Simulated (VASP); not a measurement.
# Ag (Fm-3m) in VASP: single point with PBEsol

Aim: the single point of Ag with PBEsol.

Program: VASP 6.6.1. These are calculated values, not measurements. Logs are shortened: lines on timing, memory, paths and dates and some standing lists are left out, and cuts for length are marked.

## (1) The cell of the first run

The structure is cubic, space group Fm-3m (No. 225). The conventional cell has a = 4.054 Å, b = 4.054 Å, c = 4.054 Å, α = 90.00°, β = 90.00°, γ = 90.00°. Ag (site symmetry m-3m) has 12 Ag at 2.87 Å within 3.8 Å.

## (2) Single point, PBEsol

Contents of INCAR:

```
SYSTEM = Ag
  PREC = Accurate
  ENCUT = 520
  EDIFF = 1E-6
  ISMEAR = 0
  SIGMA = 0.1
  LREAL = .False.
  LASPH = .True.
  NELM = 100
  ALGO = Fast
  ISIF = 2
  LWAVE = .False.
  LCHARG = .True.
  GGA = PS
  LELF = .True.
  LVHAR = .True.
  NBANDS = 12
```

Contents of KPOINTS:

```
Automatic mesh
0
Gamma
  34 34 34
  0 0 0
```

Contents of POSCAR:

```
Ag
1.0
    0.0000000000      2.0268203885      2.0268203885
    2.0268203885      0.0000000000      2.0268203885
    2.0268203885      2.0268203885      0.0000000000
Ag
1
Direct
    0.0000000000      0.0000000000      0.0000000000
```

Potentials or basis: VASP PAW PBE potentials, release 64 (Ag).

Started as:

```bash
$ cat potpaw_PBE.64/Ag/POTCAR > POTCAR
$ mpirun -np 1 vasp_std > vasp.out
```

OUTCAR:

```text
SYSTEM = Ag
   PREC = Accurate
   ENCUT = 520
   EDIFF = 1E-6
   ISMEAR = 0
   LREAL = .False.
   LASPH = .True.
   NELM = 100
   ISIF = 2
   GGA = PS

 ion  position               nearest neighbor table
   1  0.000  0.000  0.000-

  LATTYP: Found a face centered cubic cell.
 ALAT       =     4.0536407770

  Lattice vectors:

 A1 = (   0.0000000000,   2.0268203885,   2.0268203885)
 A2 = (   2.0268203885,   0.0000000000,   2.0268203885)
 A3 = (   2.0268203885,   2.0268203885,   0.0000000000)

Analysis of symmetry for initial positions (statically):
=====================================================================
 Subroutine PRICEL returns:
 Original cell was already a primitive cell.

 Routine SETGRP: Setting up the symmetry group for a
 face centered cubic supercell.

 Subroutine GETGRP returns: Found 48 space group operations
 (whereof 48 operations were pure point group operations)
 out of a pool of 48 trial point group operations.

The static configuration has the point symmetry O_h .

Analysis of symmetry for dynamics (positions and initial velocities):
=====================================================================
 Subroutine PRICEL returns:
 Original cell was already a primitive cell.

 Routine SETGRP: Setting up the symmetry group for a
 face centered cubic supercell.

 Subroutine GETGRP returns: Found 48 space group operations
 (whereof 48 operations were pure point group operations)
 out of a pool of 48 trial point group operations.

The dynamic configuration has the point symmetry O_h .

 Subroutine INISYM returns: Found 48 space group operations
 (whereof 48 operations are pure point group operations),
 and found     1 'primitive' translations

----------------------------------------------------------------------------------------

                                     Primitive cell

  volume of cell :      16.6524

  direct lattice vectors                    reciprocal lattice vectors
     0.000000000  2.026820389  2.026820389    -0.246691815  0.246691815  0.246691815
     2.026820389  0.000000000  2.026820389     0.246691815 -0.246691815  0.246691815
     2.026820389  2.026820389  0.000000000     0.246691815  0.246691815 -0.246691815

  length of vectors
     2.866356882  2.866356882  2.866356882     0.427282757  0.427282757  0.427282757

  position of ions in fractional coordinates (direct lattice)
     0.000000000  0.000000000  0.000000000

  ion indices of the primitive-cell ions
   primitive index   ion index
                 1           1

----------------------------------------------------------------------------------------

 KPOINTS: Automatic mesh

Automatic generation of k-mesh.
 Grid dimensions read from file:
 generate k-points for:   34   34   34

 Generating k-lattice:

  Cartesian coordinates                     Fractional coordinates (reciprocal lattice)
    -0.007255642  0.007255642  0.007255642     0.029411765  0.000000000  0.000000000
     0.007255642 -0.007255642  0.007255642     0.000000000  0.029411765  0.000000000
     0.007255642  0.007255642 -0.007255642     0.000000000  0.000000000  0.029411765

  Length of vectors
     0.012567140  0.012567140  0.012567140

  Shift w.r.t. Gamma in fractional coordinates (k-lattice)
     0.000000000  0.000000000  0.000000000

 Subroutine IBZKPT returns following result:
 ===========================================

 Found   1059 irreducible k-points:

 Following reciprocal coordinates:
            Coordinates               Weight
  0.000000  0.000000  0.000000      1.000000
  0.029412  0.000000  0.000000      8.000000
  0.058824  0.000000  0.000000      8.000000
  0.088235  0.000000  0.000000      8.000000
  0.117647  0.000000  0.000000      8.000000
  0.147059  0.000000  0.000000      8.000000
[... 16 lines left out ...]
  0.147059  0.029412  0.000000     24.000000
  0.176471  0.029412  0.000000     24.000000
 [... further k-points ...]
   k-points           NKPTS =   1059   k-points in BZ     NKDIM =   1059   number of bands    NBANDS=     12
   number of dos      NEDOS =    301   number of ions     NIONS =      1
   total plane-waves  NPLWV =  13824
   dimension x,y,z NGX =    24 NGY =   24 NGZ =   24
   dimension x,y,z NGXF=    48 NGYF=   48 NGZF=   48
   ions per type =               1
   NGX,Y,Z   is equivalent  to a cutoff of  13.92, 13.92, 13.92 a.u.
   NGXF,Y,Z  is equivalent  to a cutoff of  27.84, 27.84, 27.84 a.u.
 SYSTEM =  Ag
   PREC   = accura    normal or accurate (medium, high low for compatibility)
   ISTART =      0    job   : 0-new  1-cont  2-samecut
   ICHARG =      2    charge: 1-file 2-atom 10-const
   ISPIN  =      1    spin polarized calculation?
   LNONCOLLINEAR =      F non collinear calculations
   LSORBIT =      F    spin-orbit coupling
   LASPH  =      T    aspherical Exc in radial PAW
   ENCUT  =  520.0 eV  38.22 Ry    6.18 a.u.   5.33  5.33  5.33*2*pi/ulx,y,z
   NELM   =    100;   NELMIN=  2; NELMDL= -5     # of ELM steps
   EDIFF  = 0.1E-05   stopping-criterion for ELM
   LREAL  =      F    real-space projection
   EDIFFG = 0.1E-04   stopping-criterion for IOM
   NSW    =      0    number of steps for IOM
   IBRION =     -1    ionic relax: 0-MD 1-quasi-New 2-CG
   NFREE  =      0    steps in history (QN), initial steepest desc. (CG)
   ISIF   =      2    stress and relaxation
   ISYM   =      2    0-nonsym 1-usesym 2-fastsym
   POTIM  = 0.5000    time-step for ionic-motion
   TEBEG  =    0.0;   TEEND  =   0.0 temperature during run
   PSTRESS=    0.0 pullay stress
   NELECT =      11.0000    total number of electrons
   NUPDOWN=      -1.0000    fix difference up-down
   EMIN   =  10.00;   EMAX   =-10.00  energy-range for DOS
   EFERMI =   0.00;   METHOD = LEGACY
   ISMEAR =     0;   SIGMA  =   0.10  broadening in eV -4-tet -1-fermi 0-gaus
   EFERMI_NEDOS =   21; number of points for ismear=-14 and -15
   IALGO  =     68    algorithm
   IMIX   =      4    mixing-type and parameters
     AMIX     =   0.40;   BMIX     =  1.00
     AMIX_MAG =   1.60;   BMIX_MAG =  1.00
  volume/ion in A,a.u.               =      16.65       112.38
  Fermi-wavevector in a.u.,A,eV,Ry     =   1.425762  2.694300 27.657898  2.032798
  Thomas-Fermi vector in A             =   2.546112
   LORBIT       =      0    0 simple, 1 ext, 2 COOP (PROOUT), +10 PAW based schemes
   GGA     = PS    functional components
   LHFCALC =     F    Hartree Fock is set to
   AEXX    =    0.0000 exact exchange contribution
   IVDW    =     0    specifies the selected vdW correction
   LEPSILON=     F    determine dielectric tensor
   LRPA    =     F    only Hartree local field effects (RPA)
 non-spin polarized calculation
 RMM-DIIS sequential band-by-band and
 Gauss-broadening in eV      SIGMA  =   0.10
  energy-cutoff  :      520.00
  volume of cell :       16.65
 maximum number of plane-waves:       464
 NGX is ok and might be reduce to    24

 number of electron      11.0000001 magnetization

 Free energy of the ion-electron system (eV)
  ---------------------------------------------------
  ext. energy  EPLUGINS =         0.00000000
  ---------------------------------------------------
  free energy    TOTEN  =        -3.30964420 eV

  energy without entropy =       -3.30808763  energy(sigma->0) =       -3.30886592

 E-fermi :   8.6025     XC(G=0): -12.5540

 val. band max:        8.5859071550   @ k =   0.5000   0.2647   0.0882
 cond. band min:       8.6068599541   @ k =  -0.2647   0.2647   0.0000
 fundamental gap:      0.0209527992
 Fermi energy:         8.6024921263

 k-point     1 :       0.0000    0.0000    0.0000
  band No.  band energies     occupation
      1       0.5568      2.00000
      2       3.7036      2.00000
      3       3.7036      2.00000
      4       3.7036      2.00000
      5       4.7948      2.00000
      6       4.7948      2.00000
      7      24.5986      0.00000
      8      28.3110      0.00000
      9      28.3110      0.00000
     10      28.3110      0.00000
     11      33.1912      0.00000
     12      34.4735      0.00000

 k-point     2 :       0.0294    0.0000    0.0000
  band No.  band energies     occupation
      1       0.5846      2.00000
      2       3.6965      2.00000
      3       3.7116      2.00000
      4       3.7116      2.00000
      5       4.7915      2.00000
      6       4.7915      2.00000
      7      24.6102      0.00000
      8      28.0447      0.00000
      9      28.3251      0.00000
     10      28.3251      0.00000
     11      33.3437      0.00000
     12      34.4408      0.00000

 k-point     3 :       0.0588    0.0000    0.0000
  band No.  band energies     occupation
      1       0.6673      2.00000
      2       3.6766      2.00000
      3       3.7351      2.00000
      4       3.7351      2.00000
      5       4.7823      2.00000
      6       4.7823      2.00000
      7      24.6315      0.00000
      8      27.3861      0.00000
      9      28.3655      0.00000
     10      28.3655      0.00000
     11      33.3300      0.00000
     12      34.3254      0.00000

 k-point     4 :       0.0882    0.0000    0.0000
  band No.  band energies     occupation
      1       0.8025      2.00000
      2       3.6473      2.00000
      3       3.7713      2.00000
      4       3.7713      2.00000
      5       4.7701      2.00000
      6       4.7701      2.00000
      7      24.6049      0.00000
      8      26.5811      0.00000
      9      28.4266      0.00000
     10      28.4266      0.00000
     11      32.9058      0.00000
     12      34.1228      0.00000

 k-point     5 :       0.1176    0.0000    0.0000
  band No.  band energies     occupation
      1       0.9853      2.00000
      2       3.6153      2.00000
      3       3.8155      2.00000
      4       3.8155      2.00000
      5       4.7594      2.00000
      6       4.7594      2.00000
      7      24.3511      0.00000
      8      25.9045      0.00000
      9      28.4988      0.00000
     10      28.4988      0.00000
     11      32.3959      0.00000
     12      33.8242      0.00000
[... 228 lines left out ...]
      1       0.7761      2.00000
      2       3.6410      2.00000
      3       3.7682      2.00000
      4       3.7732      2.00000
      5       4.7392      2.00000
      6       4.8040      2.00000
      7      24.6408      0.00000
      8      26.8321      0.00000
      9      28.1105      0.00000
     10      28.5019      0.00000
     11      33.1026      0.00000
     12      34.0683      0.00000

 k-point    22 :       0.1176    0.0294    0.0000
  band No.  band energies     occupation
      1       0.9434      2.00000
      2       3.6077      2.00000
      3       3.8103      2.00000
      4       3.8165      2.00000
      5       4.7173      2.00000
      6       4.8030      2.00000
      7      24.4998      0.00000
      8      26.0699      0.00000
      9      28.0740      0.00000
     10      28.6886      0.00000
     11      32.5287      0.00000
     12      33.8418      0.00000

 k-point    23 :       0.1471    0.0294    0.0000
  band No.  band energies     occupation
      1       1.1531      2.00000
      2       3.5775      2.00000
      3       3.8571      2.00000
      4       3.8624      2.00000
      5       4.7025      2.00000
      6       4.8078      2.00000
      7      23.9529      0.00000
      8      25.6342      0.00000
      9      28.0387      0.00000
     10      28.8926      0.00000
     11      31.9665      0.00000
     12      33.5708      0.00000

 k-point    24 :       0.1765    0.0294    0.0000
  band No.  band energies     occupation
      1       1.3929      2.00000
      2       3.5646      2.00000
      3       3.8997      2.00000
      4       3.9026      2.00000
      5       4.7044      2.00000
      6       4.8259      2.00000
      7      23.0251      0.00000
      8      25.5027      0.00000
      9      27.9911      0.00000
     10      29.1022      0.00000
     11      31.4795      0.00000
     12      33.2943      0.00000

 [... further k-points ...]

------------------------ aborting loop because EDIFF is reached ----------------------------------------

  FORCE on cell =-STRESS in cart. coord.  units (eV):
  Direction    XX          YY          ZZ          XY          YZ          ZX
  --------------------------------------------------------------------------------------
  -------------------------------------------------------------------------------------
  Total       -0.0142556     -0.0142556     -0.0142556     -0.0000000     -0.0000000      0.0000000
  in kB       -1.3715820     -1.3715820     -1.3715820     -0.0000000     -0.0000000      0.0000000
  external PRESSURE =      -1.3715820 kB  Pullay stress =       0.0000000 kB

 VOLUME and BASIS-vectors are now :
 -----------------------------------------------------------------------------
  energy-cutoff  :      520.00
  volume of cell :       16.65
      direct lattice vectors                 reciprocal lattice vectors
     0.000000000  2.026820389  2.026820389    -0.246691815  0.246691815  0.246691815
     2.026820389  0.000000000  2.026820389     0.246691815 -0.246691815  0.246691815
     2.026820389  2.026820389  0.000000000     0.246691815  0.246691815 -0.246691815

 POSITION                                       TOTAL-FORCE (eV/Angst)
 -----------------------------------------------------------------------------------
      0.00000      0.00000      0.00000        -0.000000     -0.000000     -0.000000
 -----------------------------------------------------------------------------------
    total drift:                               -0.000000      0.000000     -0.000000

  FREE ENERGIE OF THE ION-ELECTRON SYSTEM (eV)
  ---------------------------------------------------
  free  energy   TOTEN  =        -3.3096442050 eV

  energy  without entropy=       -3.3080876325  energy(sigma->0) =       -3.30886592
```

Run time: 80 s. Hardware: 1 thread of Intel Xeon Platinum 8488C (Sapphire Rapids), shared host; peak memory 0.31 GiB.

Results:

* Free energy: -3.3096 eV
* Pressure: -0.1 GPa
* Band gap on the k mesh: zero (an odd number of electrons rules out a gap without spin polarisation)

Levels at points of the mesh, in eV from the Fermi level:
| k point | band 4 | band 5 | band 6 | band 7 | band 8 | band 9 |
| --- | --- | --- | --- | --- | --- | --- |
| (0.00, 0.00, 0.00) | -4.90 | -3.81 | -3.81 | 16.00 | 19.71 | 19.71 |
| (0.50, 0.00, 0.00) | -2.97 | -2.97 | -0.56 | 3.68 | 15.23 | 18.02 |
| (0.50, 0.50, 0.00) | -2.76 | -2.76 | 1.48 | 6.86 | 10.68 | 10.68 |

Caveat: the PAW data sets were made with another functional, which shifts forces and pressure a little.

The gap in the log of VASP goes by the Fermi energy; the results here count the filled bands.